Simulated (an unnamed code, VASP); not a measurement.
## ScAl3N4 in VASP and in the unnamed code

Contents of INCAR:

```
SYSTEM = ScAl3N4
ALGO = Normal ; EDIFF = 1E-6
ENCUT = 520 ; GGA = PS
ISIF = 2 ; ISMEAR = 0
LASPH = .TRUE. ; LCHARG = .FALSE.
LREAL = Auto ; LWAVE = .FALSE.
NBANDS = 54 ; NELM = 100
PREC = Accurate ; SIGMA = 0.01
```

Contents of KPOINTS:

```
k-points
0
G
  6 6 4
  0 0 0
```

File POSCAR:

```
ScAl3N4
1.0
    4.8412202811     -2.7938643274     -0.0067421579
   -3.2301209989     -0.0168054625     -4.9154959871
    3.2613108129      5.6463313758     -0.0013378318
Sc Al N
2 6 8
Direct
    0.3576014856      0.0500809025      0.0094947203
    0.9442846218      0.5459385599      0.1374178097
    0.8457155935      0.0312402809      0.2608216536
    0.3517593753      0.0359786486      0.5117476629
    0.8539024722      0.0372185187      0.7558624521
    0.4305486805      0.5317222304      0.3884673118
    0.9347871653      0.5350382696      0.6336792717
    0.4357915188      0.5414518199      0.8801390248
    0.6075315114      0.5717124153      0.1444083026
    0.1295778856      0.5823416783      0.4047576826
    0.6273511149      0.5813671816      0.6435419929
    0.1269672579      0.5828923284      0.8877192772
    0.7180843924      0.0767516925      0.0191682471
    0.1979544700      0.0727152849      0.2763294068
    0.7042301163      0.0797183974      0.5197549114
    0.2059123384      0.0878317916      0.7626902725
```

Input for the unnamed code:

```yaml
crystal:
  lattice:
    - [4.8412202811, -2.7938643274, -0.0067421579]
    - [-3.2301209989, -0.0168054625, -4.9154959871]
    - [3.2613108129, 5.6463313758, -0.0013378318]
  atoms:
    - { symbol: Sc, position: [0.3576014856, 0.0500809025, 0.0094947203] }
    - { symbol: Al, position: [0.8457155935, 0.0312402809, 0.2608216536] }
    - { symbol: Al, position: [0.3517593753, 0.0359786486, 0.5117476629] }
    - { symbol: Al, position: [0.8539024722, 0.0372185187, 0.7558624521] }
    - { symbol: Sc, position: [0.9442846218, 0.5459385599, 0.1374178097] }
    - { symbol: Al, position: [0.4305486805, 0.5317222304, 0.3884673118] }
    - { symbol: Al, position: [0.9347871653, 0.5350382696, 0.6336792717] }
    - { symbol: Al, position: [0.4357915188, 0.5414518199, 0.8801390248] }
    - { symbol: "N", position: [0.6075315114, 0.5717124153, 0.1444083026] }
    - { symbol: "N", position: [0.1295778856, 0.5823416783, 0.4047576826] }
    - { symbol: "N", position: [0.6273511149, 0.5813671816, 0.6435419929] }
    - { symbol: "N", position: [0.1269672579, 0.5828923284, 0.8877192772] }
    - { symbol: "N", position: [0.7180843924, 0.0767516925, 0.0191682471] }
    - { symbol: "N", position: [0.19795447, 0.0727152849, 0.2763294068] }
    - { symbol: "N", position: [0.7042301163, 0.0797183974, 0.5197549114] }
    - { symbol: "N", position: [0.2059123384, 0.0878317916, 0.7626902725] }
basis:
  ecutwfc: 420
  xc_grid: 2
kpoints:
  mp_grid: { grid: [6, 6, 4] }
hamiltonian:
  xc: pbesol
  pseudopotentials: { kind: paw, paw: { folder: soft_1 } }
scf:
  occupations: { method: fixed }
output:
  forces: true
  stress: true
  eigenvalues: true
  polarization: {}
```

Change from the starting cell: polar distortion scaled by 0.40.

Alike in both runs: task single point; functional PBEsol; k mesh 6 × 6 × 4; no spin polarisation.

```csv
,VASP,unnamed code
version,VASP 6.6.1,unnamed code
potentials or method,"VASP PAW PBE potentials, release 64 (Sc_sv, Al, N)","scalar-relativistic, plane waves, PAW"
plane-wave cutoff (eV),520,420
occupations,"gaussian, width 0.01 eV",fixed
valence electrons in the cell,80,80
```

VASP gave:

| Item | Value |
| --- | --- |
| gap on the k mesh at the Fermi level (eV) | 2.57 |
| least direct gap on the mesh (eV) | 2.60 |
| pressure (GPa) | 3.3 |
| rms of the force components (eV/Å) | 0.861 |

Task: What did the unnamed code give for the same quantities?

Result: gap on the k mesh at the Fermi level (eV): 2.58; least direct gap on the mesh (eV): 2.60; pressure (GPa): 3.0; rms of the force components (eV/Å): 0.836.

VASP's potentials were made for PBE, not for PBEsol, and the unnamed code warns of the same on its side.

Run times:

- unnamed code: 20 s of wall time on 8 threads of an Intel Xeon Platinum 8488C (Sapphire Rapids), started by `dft run input.yaml --threads 8 --pin off --max-ram 24576MiB --backend cpu --events-out ev --progress --plain --runs-dir out`.

Each run was timed once on a shared host, so it is rough. A run may also have computed things that aren't shown. The unnamed code was a development build.
